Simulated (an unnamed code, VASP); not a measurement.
## One calculation of Ti18Si, two programs

Contents of INCAR:

```
SYSTEM = Ti18Si
PREC = Accurate ; ENCUT = 520
EDIFF = 1E-7 ; ISMEAR = 0
SIGMA = 0.1 ; LREAL = Auto
LASPH = .TRUE. ; NELM = 60
ALGO = Normal ; ISIF = 2
LWAVE = .FALSE. ; LCHARG = .TRUE.
LDIPOL = .TRUE. ; IDIPOL = 3
DIPOL = 0.5 0.5 0.300 ; GGA = PE
IVDW = 12 ; LELF = .TRUE.
LVHAR = .TRUE. ; LVACPOTAV = .TRUE.
NBANDS = 125
```

KPOINTS

```
regular mesh
0
G
  5 4 1
  0 0 0
```

File POSCAR:

```
Ti18Si
1.0
    5.5706966049      0.0000000000      0.0000000000
    0.0000000000      7.7847098564      0.0000000000
    0.0000000000      0.0000000000     21.5200068025
Ti Si
18 1
Direct
    0.0000000000      0.5000000000      0.1858735472
    0.5000000000      0.5000000000      0.1858735472
    0.2500000000      0.1666666667      0.1858735472
    0.7500000000      0.1666666667      0.1858735472
    0.2500000000      0.8333333333      0.1858735472
    0.7500000000      0.8333333333      0.1858735472
    0.0000000000      0.0000000000      0.2887684190
    0.5000000000      0.0000000000      0.2887684190
    0.2500000000      0.6672597319      0.2880966778
    0.7500000000      0.6672597319      0.2880966778
    0.2500000000      0.3327402681      0.2880966778
    0.7500000000      0.3327402681      0.2880966778
    0.0000000000      0.5000000000      0.3885221775
    0.5000000000      0.5000000000      0.3885221775
    0.2500000000      0.1667007587      0.3912641329
    0.7500000000      0.1667007587      0.3912641329
    0.2500000000      0.8332992413      0.3912641329
    0.7500000000      0.8332992413      0.3912641329
    0.5000000000      0.4167007587      0.5074350999
```

Input for the unnamed code:

```yaml
crystal:
  lattice:
    - [5.5706966049, 0.0, 0.0]
    - [0.0, 7.7847098564, 0.0]
    - [0.0, 0.0, 21.5200068025]
  atoms:
    - { symbol: Ti, position: [0.0, 0.5, 0.1858735472] }
    - { symbol: Ti, position: [0.5, 0.5, 0.1858735472] }
    - { symbol: Ti, position: [0.25, 0.1666666667, 0.1858735472] }
    - { symbol: Ti, position: [0.75, 0.1666666667, 0.1858735472] }
    - { symbol: Ti, position: [0.25, 0.8333333333, 0.1858735472] }
    - { symbol: Ti, position: [0.75, 0.8333333333, 0.1858735472] }
    - { symbol: Ti, position: [0.0, 0.0, 0.288768419] }
    - { symbol: Ti, position: [0.5, 0.0, 0.288768419] }
    - { symbol: Ti, position: [0.25, 0.6672597319, 0.2880966778] }
    - { symbol: Ti, position: [0.75, 0.6672597319, 0.2880966778] }
    - { symbol: Ti, position: [0.25, 0.3327402681, 0.2880966778] }
    - { symbol: Ti, position: [0.75, 0.3327402681, 0.2880966778] }
    - { symbol: Ti, position: [0.0, 0.5, 0.3885221775] }
    - { symbol: Ti, position: [0.5, 0.5, 0.3885221775] }
    - { symbol: Ti, position: [0.25, 0.1667007587, 0.3912641329] }
    - { symbol: Ti, position: [0.75, 0.1667007587, 0.3912641329] }
    - { symbol: Ti, position: [0.25, 0.8332992413, 0.3912641329] }
    - { symbol: Ti, position: [0.75, 0.8332992413, 0.3912641329] }
    - { symbol: Si, position: [0.5, 0.4167007587, 0.5074350999] }
basis:
  ecutwfc: 420
kpoints:
  mp_grid: { grid: [5, 4, 1] }
hamiltonian:
  xc: pbe
  pseudopotentials: { kind: paw, paw: { folder: soft_1 } }
  dispersion: d3bj
scf:
  occupations: { method: gaussian, width: 0.1 }
output:
  forces: true
  eigenvalues: true
efield:
  axis: 3
  dipole_correction: true
  ramp_width: 0.04
```

Alike in both runs: task single point; functional PBE; dispersion D3(BJ); k mesh 5 × 4 × 1; occupations gaussian, width 0.1 eV; no spin polarisation.

|  | VASP | unnamed code |
| --- | --- | --- |
| version | VASP 6.6.1 | unnamed code |
| potentials or method | VASP PAW PBE potentials, release 64 (Ti_sv, Si) | scalar-relativistic, plane waves, PAW |
| plane-wave cutoff (eV) | 520 | 420 |
| valence electrons in the cell | 220 | 220 |

The unnamed code gave:

* gap on the k mesh at the Fermi level (eV): none
* rms of the force components (eV/Å): 0.319
* work function, face that differs most (eV): 4.45

Task: Estimate VASP's values.

Result: gap on the k mesh at the Fermi level (eV): none; rms of the force components (eV/Å): 0.318; work function, face that differs most (eV): 4.45.

Atom by atom the forces differ by 0.009 eV/Å (rms over components). A gap of «none» marks a metal or a gap that the smearing closes.

Time and hardware:

|  | unnamed code | VASP |
| --- | --- | --- |
| wall time | 54 s | not given |
| run on | 4 threads | 1 core |
| processor | Arm Neoverse V1 | Intel Xeon 6975P-C (Granite Rapids) |
| launch command | `dft run input.yaml --threads 4 --pin off --max-ram 12288MiB --backend cpu --events-out ev --progress --plain --runs-dir out` | `mpirun -np 1 vasp_std > vasp.out` |

Each run was timed once on a host shared with other jobs, which can slow it. A time includes anything else that the run computed. The unnamed code was a development build. These times show the scale of the cost.
